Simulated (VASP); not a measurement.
# GaP (F-43m) in VASP: vibrations by perturbation theory with PBE

Aim: the vibrations by perturbation theory of GaP with PBE.

Program: VASP 6.6.1. These are calculated values, not measurements. Logs are shortened: lines on timing, memory, paths and dates and some standing lists are left out, and cuts for length are marked.

## Step 1: The cell of the first run

It takes space group F-43m (No. 216, cubic). The conventional cell has a = 5.505 Å, b = 5.505 Å, c = 5.505 Å, α = 90.00°, β = 90.00°, γ = 90.00°. Ga (site symmetry -43m) has 4 P at 2.38 Å within 3.1 Å. Within 3.1 Å of P (site symmetry -43m) lie 4 Ga at 2.38 Å.

## Step 2: Vibrations by perturbation theory, PBE

INCAR reads:

```
SYSTEM = GaP
  PREC = Accurate
  ENCUT = 500
  EDIFF = 1E-8
  ISMEAR = 0
  SIGMA = 0.01
  LREAL = .False.
  LASPH = .True.
  NELM = 120
  ALGO = Normal
  ISIF = 2
  LWAVE = .False.
  LCHARG = .True.
  GGA = PE
  IBRION = 8
  NSW = 1
  LEPSILON = .True.
  GGA_COMPAT = .False.
```

KPOINTS reads:

```
regular mesh
0
Gamma
  8 8 8
  0 0 0
```

POSCAR reads:

```
GaP
1.0
    0.0000000000      2.7525584772      2.7525584772
    2.7525584772      0.0000000000      2.7525584772
    2.7525584772      2.7525584772      0.0000000000
Ga P
1 1
Direct
    0.0000000000      0.0000000000      0.0000000000
    0.7500000000      0.7500000000      0.7500000000
```

Potentials or basis: VASP PAW PBE potentials, release 64 (Ga_d, P).

The run is started by

```
> cat potpaw_PBE.64/Ga_d/POTCAR potpaw_PBE.64/P/POTCAR > POTCAR
> mpirun -np 1 vasp_std > vasp.out
```

OUTCAR:

```text
SYSTEM = GaP
   PREC = Accurate
   ENCUT = 500
   EDIFF = 1E-8
   ISMEAR = 0
   LREAL = .False.
   LASPH = .True.
   NELM = 120
   ISIF = 2
   GGA = PE
   IBRION = 8
   NSW = 1
   LEPSILON = .True.

 ion  position               nearest neighbor table
   1  0.000  0.000  0.000-   2 2.38   2 2.38   2 2.38   2 2.38
   2  0.750  0.750  0.750-   1 2.38   1 2.38   1 2.38   1 2.38

  LATTYP: Found a face centered cubic cell.
 ALAT       =     5.5051169544

  Lattice vectors:

 A1 = (   0.0000000000,   2.7525584772,   2.7525584772)
 A2 = (   2.7525584772,   0.0000000000,   2.7525584772)
 A3 = (   2.7525584772,   2.7525584772,   0.0000000000)

Analysis of symmetry for initial positions (statically):
=====================================================================
 Subroutine PRICEL returns:
 Original cell was already a primitive cell.

 Routine SETGRP: Setting up the symmetry group for a
 face centered cubic supercell.

 Subroutine GETGRP returns: Found 24 space group operations
 (whereof 24 operations were pure point group operations)
 out of a pool of 48 trial point group operations.

The static configuration has the point symmetry T_d .

Analysis of symmetry for dynamics (positions and initial velocities):
=====================================================================
 Subroutine PRICEL returns:
 Original cell was already a primitive cell.

 Routine SETGRP: Setting up the symmetry group for a
 face centered cubic supercell.

 Subroutine GETGRP returns: Found 24 space group operations
 (whereof 24 operations were pure point group operations)
 out of a pool of 48 trial point group operations.

The dynamic configuration has the point symmetry T_d .

 Subroutine INISYM returns: Found 24 space group operations
 (whereof 24 operations are pure point group operations),
 and found     1 'primitive' translations

----------------------------------------------------------------------------------------

                                     Primitive cell

  volume of cell :      41.7099

  direct lattice vectors                    reciprocal lattice vectors
     0.000000000  2.752558477  2.752558477    -0.181649184  0.181649184  0.181649184
     2.752558477  0.000000000  2.752558477     0.181649184 -0.181649184  0.181649184
     2.752558477  2.752558477  0.000000000     0.181649184  0.181649184 -0.181649184

  length of vectors
     3.892705530  3.892705530  3.892705530     0.314625615  0.314625615  0.314625615

  position of ions in fractional coordinates (direct lattice)
     0.000000000  0.000000000  0.000000000
     0.750000000  0.750000000  0.750000000

  ion indices of the primitive-cell ions
   primitive index   ion index
                 1           1
                 2           2

----------------------------------------------------------------------------------------

 KPOINTS: regular mesh

Automatic generation of k-mesh.
 Grid dimensions read from file:
 generate k-points for:    8    8    8

 Generating k-lattice:

  Cartesian coordinates                     Fractional coordinates (reciprocal lattice)
[... 533 lines left out ...]
  ---------------------------------------------------
  ---------------------------------------------------
  free energy    TOTEN  =        -1.32012640 eV

  energy without entropy =       -1.32012640

------------------------ aborting loop because EDIFF is reached ----------------------------------------

--------------------------------------- Ionic step        2  -------------------------------------------

------------------------ aborting loop because EDIFF is reached ----------------------------------------

--------------------------------------- Ionic step        3  -------------------------------------------

------------------------ aborting loop because EDIFF is reached ----------------------------------------

 PIEZOELECTRIC TENSOR FIELD DIRECTION 3  (e Angst)
 -----------------------------------------------------------------------------
    -0.00045  2.16764  0.00000           (  0.00000  0.03342  0.00000)
     2.16764 -0.00045  0.00000           (  0.03342  0.00000  0.00000)
     0.00000  0.00000 -0.00093           (  0.00000  0.00000 -0.00000)

 PIEZOELECTRIC TENSOR FIELD DIRECTION 3  (C/m^2)
 -----------------------------------------------------------------------------
    -0.00017  0.83264  0.00000
     0.83264 -0.00017  0.00000
     0.00000  0.00000 -0.00036

--------------------------------------- Ionic step        4  -------------------------------------------

------------------------ aborting loop because EDIFF is reached ----------------------------------------

[... ionic steps 5 to 6 ...]

--------------------------------------- Ionic step        7  -------------------------------------------

 Free energy of the ion-electron system (eV)
  ---------------------------------------------------
  ---------------------------------------------------
  free energy    TOTEN  =        -0.04780956 eV

  energy without entropy =       -0.04780956

------------------------ aborting loop because EDIFF is reached ----------------------------------------

 INTERNAL STRAIN TENSOR  FOR ION    2  DIRECTION 1   (eV/Angst):
 -----------------------------------------------------------------------------
    -0.00937  0.00000  0.00000
     0.00000  0.00685  6.29793
     0.00000  6.29793  0.00685

 MACROSCOPIC STATIC DIELECTRIC TENSOR (including local field effects in DFT)
 ------------------------------------------------------
          11.601835     0.000000    -0.000000
          -0.000000    11.601835     0.000000
          -0.000000     0.000000    11.601835
 ------------------------------------------------------

 PIEZOELECTRIC TENSOR (including local field effects)  for field in x, y, z        (e  Angst)
          XX          YY          ZZ          XY          YZ          ZX
  --------------------------------------------------------------------------------
  x     0.00000    -0.00000     0.00000     0.00000     2.17515     0.00000
  y    -0.00000     0.00000     0.00000     0.00000     0.00000     2.17515
  z    -0.00000    -0.00000     0.00000     2.17515     0.00000     0.00000

 PIEZOELECTRIC TENSOR (including local field effects)  for field in x, y, z        (C/m^2)
          XX          YY          ZZ          XY          YZ          ZX
  --------------------------------------------------------------------------------
  x     0.00000    -0.00000     0.00000     0.00000     0.83553     0.00000
  y    -0.00000     0.00000     0.00000     0.00000     0.00000     0.83553
  z    -0.00000    -0.00000     0.00000     0.83553     0.00000     0.00000

 BORN EFFECTIVE CHARGES (including local field effects) (in |e|, cummulative output)
 ---------------------------------------------------------------------------------
 ion    1
    1     2.27672    -0.00000    -0.00000
    2     0.00000     2.27672     0.00000
    3    -0.00000     0.00000     2.27672
 ion    2
    1    -2.27672     0.00000     0.00000
    2     0.00000    -2.27672     0.00000
    3     0.00000    -0.00000    -2.27672

 INTERNAL STRAIN TENSOR FOR ION    2 for displacements in x,y,z  (eV/Angst):
          X           Y           Z          XY          YZ          ZX
  --------------------------------------------------------------------------------
  x    -0.00000     0.00000     0.00000     0.00000     6.29793     0.00000
  y     0.00000     0.00000     0.00000     0.00000     0.00000     6.29793
  z     0.00000     0.00000    -0.00000     6.29793     0.00000     0.00000

 SECOND DERIVATIVES (NOT SYMMETRIZED)
 ------------------------------------
               1X          1Y          1Z          2X          2Y          2Z
  1X    -9.329512    0.000000    0.000000    9.329512    0.000000    0.000000
  1Y     0.000000   -9.329512    0.000000    0.000000    9.329512    0.000000
  1Z     0.000000    0.000000   -9.329512    0.000000    0.000000    9.329512
  2X     9.325870    0.000000    0.000000   -9.325870    0.000000    0.000000
  2Y     0.000000    9.325870    0.000000    0.000000   -9.325870    0.000000
  2Z     0.000000    0.000000    9.325870    0.000000    0.000000   -9.325870

 Eigenvectors and eigenvalues of the dynamical matrix
 ----------------------------------------------------

   1 f  =   10.309630 THz    64.777315 2PiTHz  343.892234 cm-1    42.637184 meV
             X         Y         Z           dx          dy          dz
      0.000000  0.000000  0.000000     0.000000    0.554688    0.000000
      4.128838  4.128838  4.128838     0.000000   -0.832058    0.000000
[... 21 lines left out ...]
   6 f/i=    0.000929 THz     0.005836 2PiTHz    0.030984 cm-1     0.003842 meV
             X         Y         Z           dx          dy          dz
      0.000000  0.000000  0.000000     0.000000    0.000000    0.832058
      4.128838  4.128838  4.128838     0.000000    0.000000    0.554688

--------------------------------------------------------------------------------------------------------

 MACROSCOPIC STATIC DIELECTRIC TENSOR IONIC CONTRIBUTION
 ------------------------------------------------------
           2.410860     0.000000     0.000000
           0.000000     2.410860     0.000000
           0.000000     0.000000     2.410860
 ------------------------------------------------------

 ELASTIC MODULI CONTR FROM IONIC RELAXATION (kBar)
 Direction    XX          YY          ZZ          XY          YZ          ZX
 --------------------------------------------------------------------------------
 XX          -0.0000      0.0000      0.0000     -0.0000      0.0000     -0.0000
 YY           0.0000     -0.0000      0.0000     -0.0000     -0.0000      0.0000
 ZZ           0.0000      0.0000     -0.0000      0.0000     -0.0000     -0.0000
 XY          -0.0000     -0.0000      0.0000   -161.8084     -0.0000     -0.0000
 YZ           0.0000     -0.0000     -0.0000     -0.0000   -161.8084     -0.0000
 ZX          -0.0000      0.0000     -0.0000     -0.0000     -0.0000   -161.8084
 --------------------------------------------------------------------------------

 PIEZOELECTRIC TENSOR IONIC CONTR  for field in x, y, z        (C/m^2)
          XX          YY          ZZ          XY          YZ          ZX
  --------------------------------------------------------------------------------
  x     0.00000    -0.00000    -0.00000    -0.00000    -0.58770    -0.00000
  y    -0.00000     0.00000    -0.00000    -0.00000    -0.00000    -0.58770
  z    -0.00000    -0.00000     0.00000    -0.58770    -0.00000    -0.00000
```

Run time: 7.7 min. Hardware: 1 thread of Intel Xeon 8481C, shared host; peak memory 0.27 GiB.

Results:

* Electronic dielectric tensor (diagonal): 11.60
* Born charges (mean of the diagonal): Ga +2.28; P -2.28 e
* Highest phonon frequency at Γ, LO-TO splitting left out: 344 cm⁻¹

Phonon frequencies in cm⁻¹ (negative: imaginary):
```
              q point        frequencies
(0.000, 0.000, 0.000)  0 0 0 344 344 344
```

Electronic dielectric tensor:
```
11.60  0.00  0.00
 0.00 11.60  0.00
 0.00  0.00 11.60
```

Born effective charge tensors (e):
atom 1, Ga
```
2.28 0.00 0.00
0.00 2.28 0.00
0.00 0.00 2.28
```
atom 2, P
```
-2.28  0.00  0.00
 0.00 -2.28  0.00
 0.00  0.00 -2.28
```
